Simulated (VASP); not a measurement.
A run of VASP 6.6.1 is set up as follows.

INCAR

```
SYSTEM = Si
PREC = Accurate ; ENCUT = 400
EDIFF = 1E-6 ; ISMEAR = 0
SIGMA = 0.1 ; LREAL = .False.
LASPH = .True. ; NELM = 120
ALGO = Normal ; ISIF = 2
LWAVE = .False. ; LCHARG = .False.
LDIPOL = .True. ; IDIPOL = 3
DIPOL = 0.5 0.5 0.500 ; GGA = PE
IVDW = 12 ; NBANDS = 11
GGA_COMPAT = .False. ; NELMDL = -8
```

The input KPOINTS:

```
regular mesh
0
Gamma
  15 15 1
  0 0 0
```

The input POSCAR:

```
Si
1.0
    3.6690000000      0.0000000000      0.0000000000
   -1.8345000000      3.1774472065      0.0000000000
    0.0000000000      0.0000000000     28.0000000000
Si
2
Direct
    0.3333333333      0.6666666667      0.5051071429
    0.6666666667      0.3333333333      0.4948928571
```

Potentials or basis: VASP PAW PBE potentials, release 64 (Si).

The run is started by

```console
$ cat potpaw_PBE.64/Si/POTCAR > POTCAR
$ mpirun -np 1 vasp_std > vasp.out
```

(1) Estimate the dispersion energy per atom.

(2) Predict the largest force.

## Answers

(1) -0.208 eV.

(2) 0.590 eV/Å.

The PBE+D3(BJ) single point behind this (2 atoms in its input) needed 73 s of wall time on one MPI rank of Intel Xeon (Emerald Rapids). The host was shared with other jobs.
